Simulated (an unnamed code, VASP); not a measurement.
Two plane-wave programs on Nb

```
CELL_PARAMETERS angstrom
-1.62311 1.62311 1.62311
1.62311 -1.62311 1.62311
1.62311 1.62311 -1.62311
ATOMIC_POSITIONS crystal
Nb 0.00000 0.00000 0.00000
```

Alike in both runs: task single point; functional LDA; k mesh 14 × 14 × 14; no spin polarisation.

|  | VASP | unnamed code |
| --- | --- | --- |
| version | VASP 6.6.1 | unnamed code |
| potentials or method | VASP PAW LDA potentials, release 64 (Nb_sv), cutoff 520 eV | plane waves (420 eV) with PAW, scalar-relativistic |
| occupations | methfessel-paxton of order 1, width 1 eV | cold, width 1 eV |
| valence electrons in the cell | 13 | 13 |

|  | VASP | unnamed code | unnamed code less VASP |
| --- | --- | --- | --- |
| pressure (GPa) | 0.1 | -0.7 | -0.83 |

LDA's correlation is that of Perdew and Zunger in VASP and of Perdew and Wang (1992) in the unnamed code.

Time and hardware:

- unnamed code: 0.54 s of wall time on 2 threads of an Arm Neoverse V2, started by `dft run input.yaml --threads 2 --pin off --max-ram 5120MiB --backend cpu --events-out ev --progress --plain --runs-dir out`.

Each run was timed once on a host shared with other jobs, which can slow it. A time includes anything else that the run computed. The unnamed code was a development build. These times show the scale of the cost.
